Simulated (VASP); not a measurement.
# In3As (Pm-3m) in VASP: notebook

Runs on In3As. Level: PBE. Tasks: relaxation of cell and atoms, single point.

All numbers are computed with VASP 6.6.1; they aren't measurements. Logs are shortened: lines on timing, memory, paths and dates and some standing lists are left out, and cuts for length are marked.

### Step 1. The cell of the first run

It takes space group Pm-3m (No. 221, cubic). The conventional cell has a = 4.670 Å, b = 4.670 Å, c = 4.670 Å, α = 90.00°, β = 90.00°, γ = 90.00°. Within 4.3 Å of As (site symmetry m-3m) lie 12 In at 3.30 Å. In (site symmetry 4/mmm) has 4 As at 3.30 Å and 8 In at 3.30 Å within 4.3 Å.

### Step 2. Relaxation of cell and atoms, PBE

INCAR reads:

```
PREC = Accurate ; ENCUT = 500
EDIFF = 1E-7 ; ISMEAR = -1
SIGMA = 0.02 ; LREAL = False
LASPH = True ; NELM = 120
ALGO = Normal ; ISIF = 3
LWAVE = False ; LCHARG = False
GGA = PE ; IBRION = 2
NSW = 80 ; EDIFFG = -0.03
GGA_COMPAT = False ; NELMIN = 4
```

KPOINTS reads:

```
regular mesh
0
Gamma
  4 4 4
```

POSCAR reads:

```
In3As
1.0
    4.6700000000      0.0000000000      0.0000000000
    0.0000000000      4.6700000000      0.0000000000
    0.0000000000      0.0000000000      4.6700000000
As In
1 3
Direct
    0.0000000000      0.0000000000      0.0000000000
    0.0000000000      0.5000000000      0.5000000000
    0.5000000000      0.0000000000      0.5000000000
    0.5000000000      0.5000000000      0.0000000000
```

Potentials or basis: VASP PAW PBE potentials, release 64 (As, In_d).

Run with:

```
> cat potpaw_PBE.64/As/POTCAR potpaw_PBE.64/In_d/POTCAR > POTCAR
> mpirun -np 1 vasp_std > vasp.out
```

OUTCAR:

```text
PREC = Accurate
   ENCUT = 500
   EDIFF = 1E-7
   ISMEAR = -1
   LREAL = False
   LASPH = True
   NELM = 120
   ISIF = 3
   GGA = PE
   IBRION = 2
   NSW = 80
   EDIFFG = -0.03
   NELMIN = 4

 ion  position               nearest neighbor table
   1  0.000  0.000  0.000-   2 3.30   3 3.30   4 3.30   2 3.30   3 3.30   2 3.30   4 3.30   2 3.30
                             3 3.30   4 3.30   3 3.30   4 3.30
   2  0.000  0.500  0.500-   1 3.30   3 3.30   4 3.30   1 3.30   4 3.30   1 3.30   3 3.30   1 3.30
                             3 3.30   4 3.30   4 3.30   3 3.30
   3  0.500  0.000  0.500-   1 3.30   2 3.30   4 3.30   1 3.30   4 3.30   2 3.30   4 3.30   4 3.30
                             1 3.30   2 3.30   1 3.30   2 3.30
   4  0.500  0.500  0.000-   1 3.30   2 3.30   3 3.30   2 3.30   3 3.30   1 3.30   3 3.30   3 3.30
                             1 3.30   2 3.30   2 3.30   1 3.30

  LATTYP: Found a simple cubic cell.
 ALAT       =     4.6700000000

  Lattice vectors:

 A1 = (   4.6700000000,   0.0000000000,   0.0000000000)
 A2 = (   0.0000000000,   4.6700000000,   0.0000000000)
 A3 = (   0.0000000000,   0.0000000000,   4.6700000000)

Analysis of symmetry for initial positions (statically):
=====================================================================
 Subroutine PRICEL returns:
 Original cell was already a primitive cell.

 Routine SETGRP: Setting up the symmetry group for a
 simple cubic supercell.

 Subroutine GETGRP returns: Found 48 space group operations
 (whereof 48 operations were pure point group operations)
 out of a pool of 48 trial point group operations.

The static configuration has the point symmetry O_h .

Analysis of symmetry for dynamics (positions and initial velocities):
=====================================================================
 Subroutine PRICEL returns:
 Original cell was already a primitive cell.

 Routine SETGRP: Setting up the symmetry group for a
 simple cubic supercell.

 Subroutine GETGRP returns: Found 48 space group operations
 (whereof 48 operations were pure point group operations)
 out of a pool of 48 trial point group operations.

The dynamic configuration has the point symmetry O_h .

 Subroutine INISYM returns: Found 48 space group operations
 (whereof 48 operations are pure point group operations),
 and found     1 'primitive' translations

----------------------------------------------------------------------------------------

                                     Primitive cell

  volume of cell :     101.8476

  direct lattice vectors                    reciprocal lattice vectors
     4.670000000  0.000000000  0.000000000     0.214132762  0.000000000  0.000000000
     0.000000000  4.670000000  0.000000000     0.000000000  0.214132762  0.000000000
     0.000000000  0.000000000  4.670000000     0.000000000  0.000000000  0.214132762

  length of vectors
     4.670000000  4.670000000  4.670000000     0.214132762  0.214132762  0.214132762

  position of ions in fractional coordinates (direct lattice)
     0.000000000  0.000000000  0.000000000
     0.000000000  0.500000000  0.500000000
     0.500000000  0.000000000  0.500000000
     0.500000000  0.500000000  0.000000000

  ion indices of the primitive-cell ions
   primitive index   ion index
                 1           1
                 2           2
                 3           3
                 4           4

----------------------------------------------------------------------------------------

 KPOINTS: regular mesh

Automatic generation of k-mesh.
 Grid dimensions read from file:
 generate k-points for:    4    4    4

 Generating k-lattice:

  Cartesian coordinates                     Fractional coordinates (reciprocal lattice)
     0.053533191  0.000000000  0.000000000     0.250000000  0.000000000  0.000000000
     0.000000000  0.053533191  0.000000000     0.000000000  0.250000000  0.000000000
     0.000000000  0.000000000  0.053533191     0.000000000  0.000000000  0.250000000

  Length of vectors
     0.053533191  0.053533191  0.053533191

  Shift w.r.t. Gamma in fractional coordinates (k-lattice)
     0.000000000  0.000000000  0.000000000

 Subroutine IBZKPT returns following result:
 ===========================================

 Found     10 irreducible k-points:

 Following reciprocal coordinates:
            Coordinates               Weight
  0.000000  0.000000  0.000000      1.000000
  0.250000  0.000000  0.000000      6.000000
  0.500000  0.000000  0.000000      3.000000
  0.250000  0.250000  0.000000     12.000000
  0.500000  0.250000  0.000000     12.000000
  0.500000  0.500000  0.000000      3.000000
  0.250000  0.250000  0.250000      8.000000
  0.500000  0.250000  0.250000     12.000000
  0.500000  0.500000  0.250000      6.000000
  0.500000  0.500000  0.500000      1.000000
   k-points           NKPTS =     10   k-points in BZ     NKDIM =     10   number of bands    NBANDS=     26
   number of dos      NEDOS =    301   number of ions     NIONS =      4
   total plane-waves  NPLWV =  46656
   dimension x,y,z NGX =    36 NGY =   36 NGZ =   36
   dimension x,y,z NGXF=    72 NGYF=   72 NGZF=   72
   ions per type =               1   3
   NGX,Y,Z   is equivalent  to a cutoff of  12.82, 12.82, 12.82 a.u.
   NGXF,Y,Z  is equivalent  to a cutoff of  25.63, 25.63, 25.63 a.u.
 SYSTEM =  unknown system
   PREC   = accura    normal or accurate (medium, high low for compatibility)
   ISTART =      0    job   : 0-new  1-cont  2-samecut
   ICHARG =      2    charge: 1-file 2-atom 10-const
   ISPIN  =      1    spin polarized calculation?
   LNONCOLLINEAR =      F non collinear calculations
   LSORBIT =      F    spin-orbit coupling
   LASPH  =      T    aspherical Exc in radial PAW
   ENCUT  =  500.0 eV  36.75 Ry    6.06 a.u.   8.51  8.51  8.51*2*pi/ulx,y,z
   NELM   =    120;   NELMIN=  4; NELMDL= -5     # of ELM steps
   EDIFF  = 0.1E-06   stopping-criterion for ELM
   LREAL  =      F    real-space projection
   EDIFFG = -.3E-01   stopping-criterion for IOM
   NSW    =     80    number of steps for IOM
   IBRION =      2    ionic relax: 0-MD 1-quasi-New 2-CG
   NFREE  =      1    steps in history (QN), initial steepest desc. (CG)
   ISIF   =      3    stress and relaxation
   ISYM   =      2    0-nonsym 1-usesym 2-fastsym
   POTIM  = 0.5000    time-step for ionic-motion
   TEBEG  =    0.0;   TEEND  =   0.0 temperature during run
   PSTRESS=    0.0 pullay stress
   NELECT =      44.0000    total number of electrons
   NUPDOWN=      -1.0000    fix difference up-down
   EMIN   =  10.00;   EMAX   =-10.00  energy-range for DOS
   EFERMI =   0.00;   METHOD = LEGACY
   ISMEAR =    -1;   SIGMA  =   0.02  broadening in eV -4-tet -1-fermi 0-gaus
   EFERMI_NEDOS =   21; number of points for ismear=-14 and -15
   IALGO  =     38    algorithm
   IMIX   =      4    mixing-type and parameters
     AMIX     =   0.40;   BMIX     =  1.00
     AMIX_MAG =   1.60;   BMIX_MAG =  1.00
  volume/ion in A,a.u.               =      25.46       171.83
  Fermi-wavevector in a.u.,A,eV,Ry     =   1.237586  2.338699 20.838955  1.531620
  Thomas-Fermi vector in A             =   2.372147
   LORBIT       =      0    0 simple, 1 ext, 2 COOP (PROOUT), +10 PAW based schemes
   GGA     = PE    functional components
   LHFCALC =     F    Hartree Fock is set to
   AEXX    =    0.0000 exact exchange contribution
   IVDW    =     0    specifies the selected vdW correction
   LEPSILON=     F    determine dielectric tensor
   LRPA    =     F    only Hartree local field effects (RPA)
 conjugate gradient relaxation of ions
 non-spin polarized calculation
  energy-cutoff  :      500.00
  volume of cell :      101.85
 maximum number of plane-waves:      2612
 NGX is ok and might be reduce to    36

 number of electron      43.9999973 magnetization

 Free energy of the ion-electron system (eV)
  ---------------------------------------------------
  ext. energy  EPLUGINS =         0.00000000
  ---------------------------------------------------
  free energy    TOTEN  =       -11.99760426 eV

  energy without entropy =      -11.99188907  energy(sigma->0) =      -11.99474666

 E-fermi :   6.9504     XC(G=0): -10.1530

 val. band max:        6.9016582143   @ k =   0.2500   0.0000   0.0000
 cond. band min:       6.9830918649   @ k =   0.2500   0.2500   0.2500
 fundamental gap:      0.0814336506
 Fermi energy:         6.9503546174

 k-point     1 :       0.0000    0.0000    0.0000
  band No.  band energies     occupation
      1      -8.0683      2.00000
      2      -8.0568      2.00000
      3      -8.0568      2.00000
      4      -8.0568      2.00000
      5      -7.8843      2.00000
      6      -7.8843      2.00000
[... 18 lines left out ...]
     25       8.7225      0.00000
     26      11.2108      0.00000

 k-point     2 :       0.2500    0.0000    0.0000
  band No.  band energies     occupation
      1      -8.0461      2.00000
      2      -8.0115      2.00000
      3      -7.9901      2.00000
      4      -7.9901      2.00000
      5      -7.8759      2.00000
      6      -7.8404      2.00000
[... 18 lines left out ...]
     25       8.3767      0.00000
     26       9.3582      0.00000

 k-point     3 :       0.5000    0.0000    0.0000
  band No.  band energies     occupation
      1      -8.0347      2.00000
      2      -7.9296      2.00000
      3      -7.8570      2.00000
      4      -7.8447      2.00000
      5      -7.8447      2.00000
      6      -7.7974      2.00000
[... 166 lines left out ...]
 k-point     9 :       0.5000    0.5000    0.2500
  band No.  band energies     occupation
      1      -7.9389      2.00000
      2      -7.9302      2.00000
      3      -7.9302      2.00000
      4      -7.9236      2.00000
      5      -7.8735      2.00000
      6      -7.8735      2.00000
[... 18 lines left out ...]
     25      10.6859      0.00000
     26      10.6859      0.00000

 k-point    10 :       0.5000    0.5000    0.5000
  band No.  band energies     occupation
      1      -7.9944      2.00000
      2      -7.9540      2.00000
      3      -7.9540      2.00000
      4      -7.9540      2.00000
      5      -7.8941      2.00000
      6      -7.8941      2.00000
[... 18 lines left out ...]
     25      11.3467      0.00000
     26      11.3467      0.00000

------------------------ aborting loop because EDIFF is reached ----------------------------------------

  FORCE on cell =-STRESS in cart. coord.  units (eV):
  Direction    XX          YY          ZZ          XY          YZ          ZX
  --------------------------------------------------------------------------------------
  -------------------------------------------------------------------------------------
  Total       -0.0393408     -0.0393408     -0.0393408      0.0000000      0.0000000     -0.0000000
  in kB       -0.6188759     -0.6188759     -0.6188759      0.0000000      0.0000000     -0.0000000
  external PRESSURE =      -0.6188759 kB  Pullay stress =       0.0000000 kB

 VOLUME and BASIS-vectors are now :
 -----------------------------------------------------------------------------
  energy-cutoff  :      500.00
  volume of cell :      101.85
      direct lattice vectors                 reciprocal lattice vectors
     4.670000000  0.000000000  0.000000000     0.214132762  0.000000000  0.000000000
     0.000000000  4.670000000  0.000000000     0.000000000  0.214132762  0.000000000
     0.000000000  0.000000000  4.670000000     0.000000000  0.000000000  0.214132762

 POSITION                                       TOTAL-FORCE (eV/Angst)
 -----------------------------------------------------------------------------------
      0.00000      0.00000      0.00000         0.000000      0.000000      0.000000
      0.00000      2.33500      2.33500         0.000000      0.000000      0.000000
      2.33500      0.00000      2.33500         0.000000      0.000000      0.000000
      2.33500      2.33500      0.00000         0.000000      0.000000      0.000000
 -----------------------------------------------------------------------------------
    total drift:                                0.000000      0.000000      0.000000

  FREE ENERGIE OF THE ION-ELECTRON SYSTEM (eV)
  ---------------------------------------------------
  free  energy   TOTEN  =       -11.9976042585 eV

  energy  without entropy=      -11.9918890702  energy(sigma->0) =      -11.99474666

 reached required accuracy - stopping structural energy minimisation
```

Run time: 60 s. Hardware: 1 thread of Intel Xeon 8481C, shared host; peak memory 0.2 GiB.

Results:

* Free energy: -11.9976 eV
* Pressure after relaxing: -0.1 GPa
* Band gap on the k mesh: zero (bands 22 and 23 overlap by 3.81 eV)

Final structure:
```xyz
4
Lattice="4.6700 0.0000 0.0000 0.0000 4.6700 0.0000 0.0000 0.0000 4.6700" Properties=species:S:1:pos:R:3 pbc="T T T"
As    0.0000    0.0000    0.0000
In    0.0000    2.3350    2.3350
In    2.3350    0.0000    2.3350
In    2.3350    2.3350    0.0000
```

Caveat: the relaxation stopped at its first step, so nothing moved; spin-orbit coupling is left out, which moves the levels of the heavy elements.

(Part 1 of 2 ends here.)

The gap in the log of VASP goes by the Fermi energy; the results here count the filled bands.